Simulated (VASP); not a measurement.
Write the native input for VASP 6.6.1 that does the following.

```yaml
Task: single point
Functional: r2SCAN
Potentials_or_basis: VASP PAW PBE potentials, release 64 (Co, O)
Cutoff: 520 eV
k_mesh: 6 × 4 × 4, shifted
Occupations: fermi-dirac, width 0.1 eV
Spin: no spin polarisation
Dipole_correction: no
Further_INCAR_settings: ALGO = Normal; EDIFF = 1e-06; NBANDS = 33
```

Co2O:

```xyz
6
Lattice="2.8059 0.0000 0.0000 0.0000 4.5287 0.0000 0.0000 0.0000 4.2718" Properties=species:S:1:pos:R:3 pbc="T T T"
Co    0.0000    1.4718    1.1149
Co    1.4029    0.7925    3.2508
Co    0.0000    3.0569    3.1569
Co    1.4029    3.7362    1.0210
O     0.0000    0.0000    0.0000
O     1.4029    2.2644    2.1359
```

One way to write it, as run:

POSCAR

```
Co2O
1.0
    2.8058730000      0.0000000000      0.0000000000
    0.0000000000      4.5287290000      0.0000000000
    0.0000000000      0.0000000000      4.2717900000
Co O
4 2
Direct
    0.0000000000      0.3250000000      0.2610000000
    0.5000000000      0.1750000000      0.7610000000
    0.0000000000      0.6750000000      0.7390000000
    0.5000000000      0.8250000000      0.2390000000
    0.0000000000      0.0000000000      0.0000000000
    0.5000000000      0.5000000000      0.5000000000
```

INCAR.step1

```
PREC = Accurate ; ENCUT = 520
ISMEAR = -1 ; SIGMA = 0.1
LREAL = False ; LASPH = True
NELM = 100 ; NBANDS = 33
GGA = PE ; ALGO = Normal
EDIFF = 1E-4 ; LWAVE = True
LCHARG = False
```

INCAR.step2

```
PREC = Accurate ; ENCUT = 520
EDIFF = 1E-6 ; ISMEAR = -1
SIGMA = 0.1 ; LREAL = False
LASPH = True ; NELM = 100
ALGO = Normal ; ISIF = 2
LWAVE = False ; LCHARG = False
METAGGA = R2SCAN ; LMIXTAU = True
NBANDS = 33 ; ISTART = 1
```

KPOINTS

```
Automatic mesh
0
Gamma
  6 4 4
  0.5 0.5 0.5
```

Potentials or basis: VASP PAW PBE potentials, release 64 (Co, O).

Run with:

```bash
$ cat potpaw_PBE.64/Co/POTCAR potpaw_PBE.64/O/POTCAR > POTCAR
$ cp INCAR.step1 INCAR
$ mpirun -np 1 vasp_std > vasp.out
$ cp INCAR.step2 INCAR
$ mpirun -np 1 vasp_std > vasp.out
```

It gave:

* Pressure: 14.6 GPa
* Largest force: 0.513 eV/Å
* Band gap on the k mesh: zero (band 24 reaches 10.86 eV, above the bottom of band 25 at 10.79 eV)

Caveat: the k points lie up to 0.37 Å⁻¹ apart; the PAW data sets were made with another functional, which shifts forces and pressure a little; the run has no spin polarisation.

It took 100 s on 1 thread of AMD EPYC 9R14 (Zen 4) (shared host), peak memory 0.15 GiB.
